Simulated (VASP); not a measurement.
# LaH (P1) in VASP: single point with PBE

Aim: the single point of LaH with PBE.

Program: VASP 6.6.1. These are calculated values, not measurements. Logs are shortened: lines on timing, memory, paths and dates and some standing lists are left out, and cuts for length are marked.

## (1) The cell of the first run

The typed cell holds 8 atoms: a = 3.730 Å, b = 6.443 Å, c = 6.441 Å, α = 109.49°, β = 90.10°, γ = 90.04°.

## (2) Single point, PBE

The input, INCAR:

```
SYSTEM = LaH
  PREC = Accurate
  ENCUT = 520
  EDIFF = 1E-6
  ISMEAR = 0
  SIGMA = 0.2
  LREAL = .FALSE.
  LASPH = .TRUE.
  NELM = 80
  ALGO = Normal
  ISIF = 2
  LWAVE = .FALSE.
  LCHARG = .FALSE.
  GGA = PE
  NBANDS = 34
```

The input, KPOINTS:

```
regular mesh
0
G
  6 4 4
  0 0 0
```

The input, POSCAR:

```
LaH
1.0
   -2.6349900170     -0.0011260496     -2.6405471435
   -2.6281172819     -5.2608021050      2.6315685774
   -2.6251167194      5.2599994273      2.6330764932
La H
4 4
Direct
    0.5002234854      0.4999459487      0.9998867987
    1.0000138540     -0.0000442997      0.0001405754
   -0.0002085392      0.5000128509      0.4999532662
    0.4999797297      1.0000426408      0.5000852840
   -0.0000594930      0.7496336046      0.2503282617
    0.5001278238      0.2503830585      0.2496629499
    0.4999451649      0.7502901040      0.7496413786
   -0.0000220258      0.2497360920      0.7503014853
```

Potentials or basis: VASP PAW PBE potentials, release 64 (La, H).

Command:

```sh
> cat potpaw_PBE.64/La/POTCAR potpaw_PBE.64/H/POTCAR > POTCAR
> mpirun -np 1 vasp_std > vasp.out
```

OUTCAR:

```text
SYSTEM = LaH
   PREC = Accurate
   ENCUT = 520
   EDIFF = 1E-6
   ISMEAR = 0
   LREAL = .FALSE.
   LASPH = .TRUE.
   NELM = 80
   ISIF = 2
   GGA = PE

 ion  position               nearest neighbor table
   1  0.500  0.500  1.000-
   2  0.000  1.000  0.000-
   3  1.000  0.500  0.500-
   4  0.500  0.000  0.500-
   5  1.000  0.750  0.250-
   6  0.500  0.250  0.250-
   7  0.500  0.750  0.750-
   8  1.000  0.250  0.750-

  LATTYP: Found a triclinic cell.
 ALAT       =     7.4372680358
 B/A-ratio  =     0.8662704041
 C/A-ratio  =     0.5015780421
 COS(alpha) =     0.0007403869
 COS(beta)  =     0.0021382624
 COS(gamma) =     0.5773567460

  Lattice vectors:

 A1 = (  -5.2532340013,  -0.0008026777,   5.2646450706)
 A2 = (  -2.6281172819,  -5.2608021050,   2.6315685774)
 A3 = (   2.6349900170,   0.0011260496,   2.6405471435)

Analysis of symmetry for initial positions (statically):
=====================================================================
 Subroutine PRICEL returns:
 Original cell was already a primitive cell.

 Routine SETGRP: Setting up the symmetry group for a
 triclinic supercell.

 Subroutine GETGRP returns: Found  1 space group operations
 (whereof  1 operations were pure point group operations)
 out of a pool of  2 trial point group operations.

The static configuration has the point symmetry C_1 .

Analysis of symmetry for dynamics (positions and initial velocities):
=====================================================================
 Subroutine PRICEL returns:
 Original cell was already a primitive cell.

 Routine SETGRP: Setting up the symmetry group for a
 triclinic supercell.

 Subroutine GETGRP returns: Found  1 space group operations
 (whereof  1 operations were pure point group operations)
 out of a pool of  2 trial point group operations.

The dynamic configuration has the point symmetry C_1 .

 Subroutine INISYM returns: Found  1 space group operations
 (whereof  1 operations are pure point group operations),
 and found     1 'primitive' translations

----------------------------------------------------------------------------------------

                                     Primitive cell

  volume of cell :     145.9430

  direct lattice vectors                    reciprocal lattice vectors
    -2.634990017 -0.001126050 -2.640547144    -0.189760049  0.000081259 -0.189348733
    -2.628117282 -5.260802105  2.631568577    -0.095148895 -0.095036270  0.094989178
    -2.625116719  5.259999427  2.633076493    -0.095204038  0.095063334  0.094963138

  length of vectors
     3.730370340  6.442685187  6.441422481     0.268070561  0.164645524  0.164678001

  position of ions in fractional coordinates (direct lattice)
     0.500223485  0.499945949  0.999886799
     0.000013854  0.999955700  0.000140575
     0.999791461  0.500012851  0.499953266
     0.499979730  0.000042641  0.500085284
     0.999940507  0.749633605  0.250328262
     0.500127824  0.250383058  0.249662950
     0.499945165  0.750290104  0.749641379
     0.999977974  0.249736092  0.750301485

  ion indices of the primitive-cell ions
   primitive index   ion index
                 1           1
                 2           2
                 3           3
                 4           4
                 5           5
                 6           6
                 7           7
                 8           8

----------------------------------------------------------------------------------------

 KPOINTS: regular mesh

Automatic generation of k-mesh.
 Grid dimensions read from file:
 generate k-points for:    6    4    4

 Generating k-lattice:

  Cartesian coordinates                     Fractional coordinates (reciprocal lattice)
    -0.031626675  0.000013543 -0.031558122     0.166666667 -0.000000000 -0.000000000
    -0.023787224 -0.023759068  0.023747295     0.000000000  0.250000000  0.000000000
    -0.023801009  0.023765833  0.023740785     0.000000000 -0.000000000  0.250000000

  Length of vectors
     0.044678427  0.041161381  0.041169500

  Shift w.r.t. Gamma in fractional coordinates (k-lattice)
     0.000000000  0.000000000  0.000000000

 Subroutine IBZKPT returns following result:
 ===========================================

 Found     52 irreducible k-points:

 Following reciprocal coordinates:
            Coordinates               Weight
  0.000000  0.000000  0.000000      1.000000
  0.166667  0.000000  0.000000      2.000000
  0.333333 -0.000000  0.000000      2.000000
  0.500000  0.000000  0.000000      1.000000
  0.000000  0.250000  0.000000      2.000000
  0.166667  0.250000  0.000000      2.000000
[... 16 lines left out ...]
  0.333333  0.250000  0.250000      2.000000
  0.500000  0.250000  0.250000      2.000000
 [... further k-points ...]
   k-points           NKPTS =     52   k-points in BZ     NKDIM =     52   number of bands    NBANDS=     34
   number of dos      NEDOS =    301   number of ions     NIONS =      8
   total plane-waves  NPLWV =  64512
   dimension x,y,z NGX =    28 NGY =   48 NGZ =   48
   dimension x,y,z NGXF=    56 NGYF=   96 NGZF=   96
   ions per type =               4   4
   NGX,Y,Z   is equivalent  to a cutoff of  12.48, 12.39, 12.39 a.u.
   NGXF,Y,Z  is equivalent  to a cutoff of  24.96, 24.77, 24.78 a.u.
 SYSTEM =  LaH
   PREC   = accura    normal or accurate (medium, high low for compatibility)
   ISTART =      0    job   : 0-new  1-cont  2-samecut
   ICHARG =      2    charge: 1-file 2-atom 10-const
   ISPIN  =      1    spin polarized calculation?
   LNONCOLLINEAR =      F non collinear calculations
   LSORBIT =      F    spin-orbit coupling
   LASPH  =      T    aspherical Exc in radial PAW
   ENCUT  =  520.0 eV  38.22 Ry    6.18 a.u.   6.94 11.98 11.98*2*pi/ulx,y,z
   NELM   =     80;   NELMIN=  2; NELMDL= -5     # of ELM steps
   EDIFF  = 0.1E-05   stopping-criterion for ELM
   LREAL  =      F    real-space projection
   EDIFFG = 0.1E-04   stopping-criterion for IOM
   NSW    =      0    number of steps for IOM
   IBRION =     -1    ionic relax: 0-MD 1-quasi-New 2-CG
   NFREE  =      0    steps in history (QN), initial steepest desc. (CG)
   ISIF   =      2    stress and relaxation
   ISYM   =      2    0-nonsym 1-usesym 2-fastsym
   POTIM  = 0.5000    time-step for ionic-motion
   TEBEG  =    0.0;   TEEND  =   0.0 temperature during run
   PSTRESS=    0.0 pullay stress
   NELECT =      48.0000    total number of electrons
   NUPDOWN=      -1.0000    fix difference up-down
   EMIN   =  10.00;   EMAX   =-10.00  energy-range for DOS
   EFERMI =   0.00;   METHOD = LEGACY
   ISMEAR =     0;   SIGMA  =   0.20  broadening in eV -4-tet -1-fermi 0-gaus
   EFERMI_NEDOS =   21; number of points for ismear=-14 and -15
   IALGO  =     38    algorithm
   IMIX   =      4    mixing-type and parameters
     AMIX     =   0.40;   BMIX     =  1.00
     AMIX_MAG =   1.60;   BMIX_MAG =  1.00
  volume/ion in A,a.u.               =      18.24       123.11
  Fermi-wavevector in a.u.,A,eV,Ry     =   1.130041  2.135468 17.374539  1.276993
  Thomas-Fermi vector in A             =   2.266736
   LORBIT       =      0    0 simple, 1 ext, 2 COOP (PROOUT), +10 PAW based schemes
   GGA     = PE    functional components
   LHFCALC =     F    Hartree Fock is set to
   AEXX    =    0.0000 exact exchange contribution
   IVDW    =     0    specifies the selected vdW correction
   LEPSILON=     F    determine dielectric tensor
   LRPA    =     F    only Hartree local field effects (RPA)
 non-spin polarized calculation
 Gauss-broadening in eV      SIGMA  =   0.20
  energy-cutoff  :      520.00
  volume of cell :      145.94
 maximum number of plane-waves:      3950
   NGX = 13   NGY = 23   NGZ = 23

 number of electron      47.9999993 magnetization

 Free energy of the ion-electron system (eV)
  ---------------------------------------------------
  ext. energy  EPLUGINS =         0.00000000
  ---------------------------------------------------
  free energy    TOTEN  =       -36.54601736 eV

  energy without entropy =      -36.45590251  energy(sigma->0) =      -36.50095994

 E-fermi :   8.6271     XC(G=0): -10.0463

 val. band max:        8.6122930856   @ k =   0.1667   0.5000   0.5000
 cond. band min:       8.6362398621   @ k =   0.3333   0.2500   0.0000
 fundamental gap:      0.0239467765
 Fermi energy:         8.6271047131

 k-point     1 :       0.0000    0.0000    0.0000
  band No.  band energies     occupation
      1     -24.3497      2.00000
      2     -24.1283      2.00000
      3     -24.1281      2.00000
      4     -24.0586      2.00000
      5      -8.8963      2.00000
      6      -8.8960      2.00000
[... 26 lines left out ...]
     33      10.1846      0.00000
     34      10.2754      0.00000

 k-point     2 :       0.1667    0.0000    0.0000
  band No.  band energies     occupation
      1     -24.3132      2.00000
      2     -24.1110      2.00000
      3     -24.1108      2.00000
      4     -24.0597      2.00000
      5      -8.7921      2.00000
      6      -8.7919      2.00000
[... 26 lines left out ...]
     33      10.2891      0.00000
     34      10.3087      0.00000

 k-point     3 :       0.3333   -0.0000    0.0000
  band No.  band energies     occupation
      1     -24.2247      2.00000
      2     -24.0768      2.00000
      3     -24.0760      2.00000
      4     -24.0759      2.00000
      5      -8.5235      2.00000
      6      -8.5234      2.00000
[... 26 lines left out ...]
     33      10.1402      0.00000
     34      10.1963      0.00000
[... 704 lines left out ...]
 k-point    23 :       0.3333    0.2500    0.2500
  band No.  band energies     occupation
      1     -24.1667      2.00000
      2     -24.1133      2.00000
      3     -24.1130      2.00000
      4     -24.0620      2.00000
      5      -8.5374      2.00000
      6      -8.5369      2.00000
[... 26 lines left out ...]
     33      10.3029      0.00000
     34      10.3163      0.00000

 k-point    24 :       0.5000    0.2500    0.2500
  band No.  band energies     occupation
      1     -24.0971      2.00000
      2     -24.0959      2.00000
      3     -24.0950      2.00000
      4     -24.0945      2.00000
      5      -8.6648      2.00000
      6      -8.6643      2.00000
[... 26 lines left out ...]
     33      10.3527      0.00000
     34      10.3824      0.00000

 [... further k-points ...]
[... 5 lines left out ...]
  --------------------------------------------------------------------------------------
  -------------------------------------------------------------------------------------
  Total        0.0649966      0.0533017     -0.0424954     -0.0211300     -0.0096303      0.0574200
  in kB        0.7135400      0.5851516     -0.4665192     -0.2319673     -0.1057223      0.6303629
  external PRESSURE =       0.2773908 kB  Pullay stress =       0.0000000 kB

 VOLUME and BASIS-vectors are now :
 -----------------------------------------------------------------------------
  energy-cutoff  :      520.00
  volume of cell :      145.94
      direct lattice vectors                 reciprocal lattice vectors
    -2.634990017 -0.001126050 -2.640547144    -0.189760049  0.000081259 -0.189348733
    -2.628117282 -5.260802105  2.631568577    -0.095148895 -0.095036270  0.094989178
    -2.625116719  5.259999427  2.633076493    -0.095204038  0.095063334  0.094963138

 POSITION                                       TOTAL-FORCE (eV/Angst)
 -----------------------------------------------------------------------------------
     -5.25682      2.62872      2.62756         0.000358      0.002828      0.003552
     -2.62841     -5.25983      2.63179         0.000561     -0.004716     -0.001239
     -5.26097     -0.00184     -0.00776        -0.002186     -0.001647     -0.001564
     -2.63034      2.62966     -0.00335         0.001585      0.001713     -0.000888
     -5.26210     -2.62807     -0.00854        -0.000600     -0.006037     -0.000212
     -2.63126     -0.00455     -0.00433         0.000897      0.006636      0.000541
     -5.25710     -0.00458      2.62817        -0.000554      0.005961      0.000183
     -5.26090      2.63165     -0.00769        -0.000062     -0.004738     -0.000373
 -----------------------------------------------------------------------------------
    total drift:                                0.000125     -0.000051     -0.000044

  FREE ENERGIE OF THE ION-ELECTRON SYSTEM (eV)
  ---------------------------------------------------
  free  energy   TOTEN  =       -36.5460173648 eV

  energy  without entropy=      -36.4559025089  energy(sigma->0) =      -36.50095994
```

It took 4.4 min on 1 thread of Intel Xeon Platinum 8559C (Emerald Rapids), shared host; peak memory 0.39 GiB.

What came out:

* Free energy: -36.5460 eV
* Pressure: 0.0 GPa
* Largest force: 0.007 eV/Å
* Band gap on the k mesh: zero (bands 24 and 25 overlap by 0.78 eV)

Forces in eV/Å, atoms in the order of the input:
```
La   0.000  0.003  0.004
La   0.001 -0.005 -0.001
La  -0.002 -0.002 -0.002
La   0.002  0.002 -0.001
H   -0.001 -0.006  0.000
H    0.001  0.007  0.001
H   -0.001  0.006  0.000
H    0.000 -0.005  0.000
```

Caveat: spin-orbit coupling is left out, which moves the levels of the heavy elements.
